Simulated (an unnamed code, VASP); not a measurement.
One calculation of LiRuSe2, two programs

```
CELL_PARAMETERS angstrom
3.55888 0.00000 0.00000
-1.77944 3.08208 0.00000
0.00000 0.00000 6.86700
ATOMIC_POSITIONS crystal
Li 0.33333 0.66667 0.50000
Ru 0.00000 0.00000 0.00000
Se 0.66667 0.33333 0.21931
Se 0.66667 0.33333 0.78069
```

Alike in both runs: functional PBE; k mesh 18 × 18 × 8; occupations gaussian, width 0.1 eV; no spin polarisation.

The unnamed code relaxed the structure, and its values are those at the end. VASP's run is a single point on that final structure, the one shown.

|  | VASP | unnamed code |
| --- | --- | --- |
| version | VASP 6.6.1 | unnamed code |
| potentials or method | VASP PAW PBE potentials, release 64 (Li_sv, Ru_pv, Se) | scalar-relativistic, plane waves, PAW |
| plane-wave cutoff (eV) | 750 | 420 |
| valence electrons in the cell | 29 | 51 |

```csv
,VASP,unnamed code,unnamed code less VASP
gap on the k mesh at the Fermi level (eV),none,none,-
pressure (GPa),0.1,0.0,-0.06
rms of the force components (eV/Å),0.006,0.000,-0.0055
```

A gap of «none» marks a metal or a gap that the smearing closes. VASP's potentials hold 29 valence electrons a cell and the unnamed code's 51, so a difference there can come from the potentials and not from the codes.

Time and hardware:

|  | unnamed code | VASP |
| --- | --- | --- |
| wall time | 129 s | not given |
| run on | 1 thread | 1 core |
| processor | Arm Neoverse V2 | Intel Xeon 6975P-C (Granite Rapids) |
| launch command | `dft run input.yaml --threads 1 --pin off --max-ram 2560MiB --backend cpu --events-out ev --progress --plain --runs-dir out` | `mpirun -np 1 vasp_std > vasp.out` |

Each run was timed once on a shared host, so it is rough. The unnamed code's time covers its whole relaxation, of 3 steps. The unnamed code was a development build.
